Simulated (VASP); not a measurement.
Wanted: the native input for a VASP 6.6.1 run.

- Task: single point
- Functional: r2SCAN
- Potentials or basis: VASP PAW PBE potentials, release 64 (Si, O)
- Cutoff: 520 eV
- k mesh: 4 × 4 × 1
- Occupations: gaussian, width 0.02 eV
- Spin: no spin polarisation
- Dipole correction: yes
- Further INCAR settings: ALGO = Normal; EDIFF = 1e-06; NBANDS = 44

SiO2, a sheet with vacuum:

```
CELL_PARAMETERS angstrom
5.42000 0.00000 0.00000
-2.71000 4.69386 0.00000
0.00000 0.00000 32.28000
ATOMIC_POSITIONS crystal
Si 0.33333 0.66667 0.32872
Si 0.33333 0.66667 0.22890
Si 0.66667 0.33333 0.32872
Si 0.66667 0.33333 0.22890
O 0.33333 0.66667 0.27881
O 0.66667 0.33333 0.27881
O 0.50000 0.00000 0.34411
O 0.50000 0.00000 0.21351
O 0.00000 0.50000 0.34411
O 0.00000 0.50000 0.21351
O 0.50000 0.50000 0.34411
O 0.50000 0.50000 0.21351
```

One way to write it, as run:

POSCAR

```
SiO2
1.0
    5.4200000009      0.0000000000      0.0000000000
   -2.7100000004      4.6938576893      0.0000000000
    0.0000000000      0.0000000000     32.2800001600
Si O
4 8
Direct
    0.3333333333      0.6666666667      0.3287242044
    0.3333333333      0.6666666667      0.2288966107
    0.6666666667      0.3333333333      0.3287242044
    0.6666666667      0.3333333333      0.2288966107
    0.3333333333      0.6666666667      0.2788104075
    0.6666666667      0.3333333333      0.2788104075
    0.5000000000      0.0000000000      0.3441143361
    0.5000000000      0.0000000000      0.2135064790
    0.0000000000      0.5000000000      0.3441143361
    0.0000000000      0.5000000000      0.2135064790
    0.5000000000      0.5000000000      0.3441143361
    0.5000000000      0.5000000000      0.2135064790
```

INCAR.step1

```
SYSTEM = SiO2
  PREC = Accurate
  ENCUT = 520
  ISMEAR = 0
  SIGMA = 0.02
  LREAL = .FALSE.
  LASPH = .TRUE.
  NELM = 100
  LDIPOL = .TRUE.
  IDIPOL = 3
  DIPOL = 0.5 0.5 0.279
  NBANDS = 44
  GGA = PE
  ALGO = Normal
  EDIFF = 1E-4
  LWAVE = .TRUE.
  LCHARG = .FALSE.
```

INCAR.step2

```
SYSTEM = SiO2
  PREC = Accurate
  ENCUT = 520
  EDIFF = 1E-6
  ISMEAR = 0
  SIGMA = 0.02
  LREAL = .FALSE.
  LASPH = .TRUE.
  NELM = 100
  ALGO = Normal
  ISIF = 2
  LWAVE = .FALSE.
  LCHARG = .TRUE.
  LDIPOL = .TRUE.
  IDIPOL = 3
  DIPOL = 0.5 0.5 0.279
  METAGGA = R2SCAN
  LMIXTAU = .TRUE.
  LELF = .TRUE.
  LVHAR = .TRUE.
  LVACPOTAV = .TRUE.
  NBANDS = 44
  ISTART = 1
```

KPOINTS

```
regular mesh
0
G
  4 4 1
  0 0 0
```

Potentials or basis: VASP PAW PBE potentials, release 64 (Si, O).

Run with:

```sh
$ cat potpaw_PBE.64/Si/POTCAR potpaw_PBE.64/O/POTCAR > POTCAR
$ cp INCAR.step1 INCAR
$ mpirun -np 1 vasp_std > vasp.out
$ cp INCAR.step2 INCAR
$ mpirun -np 1 vasp_std > vasp.out
```

Results of the run:

```yaml
Largest_force: 0.061 eV/Å
Band_gap_on_the_k_mesh: 6.17 eV
Ionisation_potential_of_the_upper_face: 8.35 eV
```

Caveat: the PAW data sets were made with another functional, which shifts forces and pressure a little.

Run time: 36 min on 1 thread of Intel Xeon 8259CL (shared host), peak memory 0.91 GiB.
